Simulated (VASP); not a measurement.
# SbSe2I3Cl6 (P-1) in VASP: single point with PBEsol

Aim: the single point of SbSe2I3Cl6 with PBEsol.

All numbers are computed with VASP 6.6.1; they aren't measurements. Logs are shortened: lines on timing, memory, paths and dates and some standing lists are left out, and cuts for length are marked.

## (1) The cell of the first run

The typed cell holds 12 atoms: a = 7.115 Å, b = 7.203 Å, c = 7.734 Å, α = 87.98°, β = 82.99°, γ = 81.13°.

## (2) Single point, PBEsol

File INCAR:

```
SYSTEM = SbSe2I3Cl6
ALGO     = Normal         ! electronic algorithm
EDIFF    = 1E-6           ! SCF threshold, eV
ENCUT    = 500            ! plane-wave cutoff, eV
GGA      = PS             ! functional
GGA_COMPAT= .FALSE.      
ISIF     = 2              ! what is computed and relaxed
ISMEAR   = 0              ! smearing method
LASPH    = .TRUE.         ! aspherical terms in the spheres
LCHARG   = .TRUE.         ! write CHGCAR
LELF     = .TRUE.         ! ELF
LREAL    = .FALSE.        ! projectors in reciprocal space
LVHAR    = .TRUE.       
LWAVE    = .FALSE.        ! write WAVECAR
NBANDS   = 52             ! bands
NELM     = 120            ! most SCF steps
PREC     = Accurate       ! precision mode
SIGMA    = 0.0446         ! smearing width, eV
```

File KPOINTS:

```
Automatic mesh
0
Gamma
  3 3 3
  0 0.5 0
```

File POSCAR:

```
SbSe2I3Cl6
1.0
    7.1152690000      0.0000000000      0.0000000000
    1.1106580000      7.1169150000      0.0000000000
    0.9438510000      0.1286080000      7.6749230000
Cl Se Sb I
6 2 1 3
Direct
    0.7129700000      0.6957100000      0.4413700000
    0.2870300000      0.3042900000      0.5586300000
    0.8464800000      0.2263000000      0.4957400000
    0.1535200000      0.7737000000      0.5042600000
    0.0985900000      0.4739100000      0.1988400000
    0.9014100000      0.5260900000      0.8011600000
    0.4922300000      0.2478300000      0.9069100000
    0.5077700000      0.7521700000      0.0930900000
    0.0000000000      0.5000000000      0.5000000000
    0.6614600000      0.2313300000      0.1684200000
    0.3385400000      0.7686700000      0.8315800000
    0.0000000000      0.0000000000      0.0000000000
```

Potentials or basis: VASP PAW PBE potentials, release 64 (Cl, Se, Sb, I).

Launch:

```
cat potpaw_PBE.64/Cl/POTCAR potpaw_PBE.64/Se/POTCAR potpaw_PBE.64/Sb/POTCAR potpaw_PBE.64/I/POTCAR > POTCAR
mpirun -np 1 vasp_std > vasp.out
```

OUTCAR:

```text
SYSTEM = SbSe2I3Cl6
   EDIFF = 1E-6
   ENCUT = 500
   GGA = PS
   ISIF = 2
   ISMEAR = 0
   LASPH = .TRUE.
   LREAL = .FALSE.
   NELM = 120
   PREC = Accurate

 ion  position               nearest neighbor table
   1  0.713  0.696  0.441-   9 2.38
   2  0.287  0.304  0.559-   9 2.38
   3  0.846  0.226  0.496-   9 2.40  10 2.99
   4  0.154  0.774  0.504-   9 2.40  11 2.99
   5  0.099  0.474  0.199-   9 2.35
   6  0.901  0.526  0.801-   9 2.35
   7  0.492  0.248  0.907-  10 2.47
   8  0.508  0.752  0.093-  11 2.47
   9  0.000  0.500  0.500-   6 2.35   5 2.35   1 2.38   2 2.38   3 2.40   4 2.40
  10  0.661  0.231  0.168-   7 2.47  12 2.90   3 2.99
  11  0.339  0.769  0.832-   8 2.47  12 2.90   4 2.99
  12  0.000  0.000  0.000-  10 2.90  11 2.90

  Warning from LATTYP: Got some problem with cell dimensions!
  Tried to take original basis but could not verify dimensions!
  LATTYP: Found a triclinic cell.
 ALAT       =     7.2030577056
 B/A-ratio  =     1.4412171875
 C/A-ratio  =     0.9878123001
 COS(alpha) =     0.0160682265
 COS(beta)  =     0.1541925728
 COS(gamma) =     0.6675984074

  Lattice vectors:

 A1 = (  -1.1106580000,  -7.1169150000,   0.0000000000)
 A2 = (  -0.1668070000,  -6.9883070000,   7.6749230000)
 A3 = (  -7.1152690000,   0.0000000000,   0.0000000000)

Analysis of symmetry for initial positions (statically):
=====================================================================
 Subroutine PRICEL returns:
 Original cell was already a primitive cell.

 Routine SETGRP: Setting up the symmetry group for a
 triclinic supercell.

 Subroutine GETGRP returns: Found  2 space group operations
 (whereof  2 operations were pure point group operations)
 out of a pool of  2 trial point group operations.

The static configuration has the point symmetry S_2 .

Analysis of symmetry for dynamics (positions and initial velocities):
=====================================================================
 Subroutine PRICEL returns:
 Original cell was already a primitive cell.

 Routine SETGRP: Setting up the symmetry group for a
 triclinic supercell.

 Subroutine GETGRP returns: Found  2 space group operations
 (whereof  2 operations were pure point group operations)
 out of a pool of  2 trial point group operations.

The dynamic configuration has the point symmetry S_2 .

 Subroutine INISYM returns: Found  2 space group operations
 (whereof  2 operations are pure point group operations),
 and found     1 'primitive' translations

----------------------------------------------------------------------------------------

                                     Primitive cell

  volume of cell :     388.6486

  direct lattice vectors                    reciprocal lattice vectors
     7.115269000  0.000000000  0.000000000     0.140542824 -0.021932960 -0.016916226
     1.110658000  7.116915000  0.000000000     0.000000000  0.140510319 -0.002354519
     0.943851000  0.128608000  7.674923000     0.000000000  0.000000000  0.130294467

  length of vectors
     7.115269000  7.203057706  7.733811336     0.143246287  0.140530045  0.130294467

  position of ions in fractional coordinates (direct lattice)
     0.712970000  0.695710000  0.441370000
     0.287030000  0.304290000  0.558630000
     0.846480000  0.226300000  0.495740000
     0.153520000  0.773700000  0.504260000
     0.098590000  0.473910000  0.198840000
     0.901410000  0.526090000  0.801160000
     0.492230000  0.247830000  0.906910000
     0.507770000  0.752170000  0.093090000
     0.000000000  0.500000000  0.500000000
     0.661460000  0.231330000  0.168420000
     0.338540000  0.768670000  0.831580000
     0.000000000  0.000000000  0.000000000

  ion indices of the primitive-cell ions
   primitive index   ion index
                 1           1
                 2           2
                 3           3
                 4           4
                 5           5
                 6           6
                 7           7
                 8           8
                 9           9
                10          10
                11          11
                12          12

----------------------------------------------------------------------------------------

 KPOINTS: Automatic mesh

Automatic generation of k-mesh.
 Grid dimensions read from file:
 generate k-points for:    3    3    3

 Generating k-lattice:

  Cartesian coordinates                     Fractional coordinates (reciprocal lattice)
     0.046847608 -0.007310987 -0.005638742     0.333333333  0.000000000  0.000000000
     0.000000000  0.046836773 -0.000784840     0.000000000  0.333333333 -0.000000000
     0.000000000  0.000000000  0.043431489     0.000000000  0.000000000  0.333333333

  Length of vectors
     0.047748762  0.046843348  0.043431489

  Shift w.r.t. Gamma in fractional coordinates (k-lattice)
     0.000000000  0.500000000  0.000000000

 Subroutine IBZKPT returns following result:
 ===========================================

 Found     14 irreducible k-points:

 Following reciprocal coordinates:
            Coordinates               Weight
  0.000000  0.166667  0.000000      2.000000
  0.333333  0.166667  0.000000      2.000000
 -0.333333  0.166667  0.000000      2.000000
  0.000000  0.500000  0.000000      1.000000
  0.333333  0.500000  0.000000      2.000000
  0.000000  0.166667  0.333333      2.000000
  0.333333  0.166667  0.333333      2.000000
 -0.333333  0.166667  0.333333      2.000000
  0.000000  0.500000  0.333333      2.000000
  0.333333  0.500000  0.333333      2.000000
 -0.333333  0.500000  0.333333      2.000000
  0.000000 -0.166667  0.333333      2.000000
  0.333333 -0.166667  0.333333      2.000000
 -0.333333 -0.166667  0.333333      2.000000
   k-points           NKPTS =     14   k-points in BZ     NKDIM =     14   number of bands    NBANDS=     52
   number of dos      NEDOS =    301   number of ions     NIONS =     12
   total plane-waves  NPLWV = 163296
   dimension x,y,z NGX =    54 NGY =   54 NGZ =   56
   dimension x,y,z NGXF=   108 NGYF=  108 NGZF=  112
   ions per type =               6   2   1   3
   NGX,Y,Z   is equivalent  to a cutoff of  12.62, 12.46, 12.04 a.u.
   NGXF,Y,Z  is equivalent  to a cutoff of  25.23, 24.93, 24.08 a.u.
 SYSTEM =  SbSe2I3Cl6
   PREC   = accura    normal or accurate (medium, high low for compatibility)
   ISTART =      0    job   : 0-new  1-cont  2-samecut
   ICHARG =      2    charge: 1-file 2-atom 10-const
   ISPIN  =      1    spin polarized calculation?
   LNONCOLLINEAR =      F non collinear calculations
   LSORBIT =      F    spin-orbit coupling
   LASPH  =      T    aspherical Exc in radial PAW
   ENCUT  =  500.0 eV  36.75 Ry    6.06 a.u.  12.97 13.13 14.10*2*pi/ulx,y,z
   NELM   =    120;   NELMIN=  2; NELMDL= -5     # of ELM steps
   EDIFF  = 0.1E-05   stopping-criterion for ELM
   LREAL  =      F    real-space projection
   EDIFFG = 0.1E-04   stopping-criterion for IOM
   NSW    =      0    number of steps for IOM
   IBRION =     -1    ionic relax: 0-MD 1-quasi-New 2-CG
   NFREE  =      0    steps in history (QN), initial steepest desc. (CG)
   ISIF   =      2    stress and relaxation
   ISYM   =      2    0-nonsym 1-usesym 2-fastsym
   POTIM  = 0.5000    time-step for ionic-motion
   TEBEG  =    0.0;   TEEND  =   0.0 temperature during run
   PSTRESS=    0.0 pullay stress
   NELECT =      80.0000    total number of electrons
   NUPDOWN=      -1.0000    fix difference up-down
   EMIN   =  10.00;   EMAX   =-10.00  energy-range for DOS
   EFERMI =   0.00;   METHOD = LEGACY
   ISMEAR =     0;   SIGMA  =   0.04  broadening in eV -4-tet -1-fermi 0-gaus
   EFERMI_NEDOS =   21; number of points for ismear=-14 and -15
   IALGO  =     38    algorithm
   IMIX   =      4    mixing-type and parameters
     AMIX     =   0.40;   BMIX     =  1.00
     AMIX_MAG =   1.60;   BMIX_MAG =  1.00
  volume/ion in A,a.u.               =      32.39       218.56
  Fermi-wavevector in a.u.,A,eV,Ry     =   0.966613  1.826633 12.712466  0.934340
  Thomas-Fermi vector in A             =   2.096429
   LORBIT       =      0    0 simple, 1 ext, 2 COOP (PROOUT), +10 PAW based schemes
   GGA     = PS    functional components
   LHFCALC =     F    Hartree Fock is set to
   AEXX    =    0.0000 exact exchange contribution
   IVDW    =     0    specifies the selected vdW correction
   LEPSILON=     F    determine dielectric tensor
   LRPA    =     F    only Hartree local field effects (RPA)
 non-spin polarized calculation
 Gauss-broadening in eV      SIGMA  =   0.04
  energy-cutoff  :      500.00
  volume of cell :      388.65
 maximum number of plane-waves:      9886
 NGX is ok and might be reduce to    54

 number of electron      79.9999991 magnetization

 Free energy of the ion-electron system (eV)
  ---------------------------------------------------
  ext. energy  EPLUGINS =         0.00000000
  ---------------------------------------------------
  free energy    TOTEN  =       -31.49800558 eV

  energy without entropy =      -31.47962154  energy(sigma->0) =      -31.48881356

 E-fermi :   1.6006     XC(G=0):  -8.1752

 val. band max:        1.5924325925   @ k =   0.0000   0.5000   0.0000
 cond. band min:       1.6075731130   @ k =   0.0000   0.1667   0.0000
 fundamental gap:      0.0151405205
 Fermi energy:         1.6006287141

 k-point     1 :       0.0000    0.1667    0.0000
  band No.  band energies     occupation
      1     -14.4778      2.00000
      2     -13.2761      2.00000
      3     -13.1117      2.00000
      4     -13.0707      2.00000
      5     -12.7975      2.00000
      6     -12.6705      2.00000
[... 44 lines left out ...]
     51       8.3854      0.00000
     52       8.5620      0.00000
[... 713 lines left out ...]
     51       8.4566      0.00000
     52       8.6489      0.00000

------------------------ aborting loop because EDIFF is reached ----------------------------------------

  FORCE on cell =-STRESS in cart. coord.  units (eV):
  Direction    XX          YY          ZZ          XY          YZ          ZX
  --------------------------------------------------------------------------------------
  -------------------------------------------------------------------------------------
  Total        2.3539904      0.6600500      0.9659039     -0.0529246      1.4320244      0.1394462
  in kB        9.7041642      2.7210111      3.9818726     -0.2181782      5.9034224      0.5748575
  external PRESSURE =       5.4690160 kB  Pullay stress =       0.0000000 kB

 VOLUME and BASIS-vectors are now :
 -----------------------------------------------------------------------------
  energy-cutoff  :      500.00
  volume of cell :      388.65
      direct lattice vectors                 reciprocal lattice vectors
     7.115269000  0.000000000  0.000000000     0.140542824 -0.021932960 -0.016916226
     1.110658000  7.116915000  0.000000000     0.000000000  0.140510319 -0.002354519
     0.943851000  0.128608000  7.674923000     0.000000000  0.000000000  0.130294467

 POSITION                                       TOTAL-FORCE (eV/Angst)
 -----------------------------------------------------------------------------------
      6.26226      5.00807      3.38748        -0.357435      0.247990     -0.069327
      2.90752      2.23745      4.28744         0.357435     -0.247990      0.069327
      6.74218      1.67431      3.80477        -0.052401     -0.223148      0.181294
      2.42760      5.57121      3.87016         0.052401      0.223148     -0.181294
      1.41552      3.39835      1.52608         0.108319     -0.068587     -0.257519
      7.75426      3.84717      6.14884        -0.108319      0.068587      0.257519
      4.63359      1.88042      6.96046        -0.284558     -0.033612      0.089555
      4.53619      5.36510      0.71446         0.284558      0.033612     -0.089555
      1.02725      3.62276      3.83746         0.000000      0.000000      0.000000
      5.12236      1.66802      1.29261        -0.395654      0.406451     -0.567331
      4.04742      5.57751      6.38231         0.395654     -0.406451      0.567331
      0.00000      0.00000      0.00000         0.000000      0.000000      0.000000
 -----------------------------------------------------------------------------------
    total drift:                                0.000000      0.000000     -0.000000

  FREE ENERGIE OF THE ION-ELECTRON SYSTEM (eV)
  ---------------------------------------------------
  free  energy   TOTEN  =       -31.4980055838 eV

  energy  without entropy=      -31.4796215404  energy(sigma->0) =      -31.48881356
```

Run time: 5.7 min. Hardware: 1 thread of Intel Xeon 8481C, shared host; peak memory 0.56 GiB.

Results:

* Free energy: -31.4980 eV
* Pressure: 0.5 GPa
* Largest force: 0.802 eV/Å
* Band gap on the k mesh: zero (bands 40 and 41 overlap by 0.09 eV)

Forces in eV/Å, atoms in the order of the input:
```
Cl  -0.357  0.248 -0.069
Cl   0.357 -0.248  0.069
Cl  -0.052 -0.223  0.181
Cl   0.052  0.223 -0.181
Cl   0.108 -0.069 -0.258
Cl  -0.108  0.069  0.258
Se  -0.285 -0.034  0.090
Se   0.285  0.034 -0.090
Sb   0.000  0.000  0.000
I   -0.396  0.406 -0.567
I    0.396 -0.406  0.567
I    0.000  0.000  0.000
```

Caveat: the PAW data sets were made with another functional, which shifts forces and pressure a little; spin-orbit coupling is left out, which moves the levels of the heavy elements.
